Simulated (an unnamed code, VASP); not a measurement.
# One calculation of ZrAgO4, two programs

```xyz
6
Lattice="3.7061 0.0000 0.0000 0.0000 3.7061 0.0000 0.0000 0.0000 5.2412" Properties=species:S:1:pos:R:3 pbc="T T T"
Zr    0.0000    0.0000    0.0000
Ag    1.8530    1.8530    2.6206
O     1.8530    0.0000    1.3103
O     0.0000    1.8530    3.9309
O     1.8530    0.0000    3.9309
O     0.0000    1.8530    1.3103
```

Alike in both runs: task single point; functional PBE; k mesh 6 × 6 × 4; occupations gaussian, width 0.1 eV; no spin polarisation.

|  | VASP | unnamed code |
| --- | --- | --- |
| version | VASP 6.6.1 | unnamed code |
| potentials or method | VASP PAW PBE potentials, release 64 (Zr_sv, Ag, O) | scalar-relativistic, plane waves, PAW |
| plane-wave cutoff (eV) | 520 | 420 |
| valence electrons in the cell | 47 | 55 |

The unnamed code gave:

| Item | Value |
| --- | --- |
| gap on the k mesh at the Fermi level (eV) | none |
| pressure (GPa) | -7.5 |
| traceless stress, the component that is largest in VASP (GPa) | -0.36 |
| rms of the force components (eV/Å) | 0.481 |

**Question.** Which values does VASP return?

**Answer.** gap on the k mesh at the Fermi level (eV): none; pressure (GPa): -7.6; traceless stress, the component that is largest in VASP (GPa): -0.38; rms of the force components (eV/Å): 0.481.

Atom by atom the forces differ by 0.000 eV/Å (rms over components). A gap of «none» marks a metal or a gap that the smearing closes. The functional is the same, so the differences come from potentials, cutoffs and numerics. VASP's potentials hold 47 valence electrons a cell and the unnamed code's 55, so a difference there can come from the potentials and not from the codes.

How long it took:

- unnamed code: 3.9 s of wall time on 1 thread of an Intel Xeon Platinum 8488C (Sapphire Rapids), started by `dft run input.yaml --threads 1 --pin off --max-ram 2048MiB --backend cpu --events-out ev --progress --plain --runs-dir out`.

Each run was timed once on a host shared with other jobs, which can slow it. A run may also have computed things that aren't shown. The unnamed code was a development build.
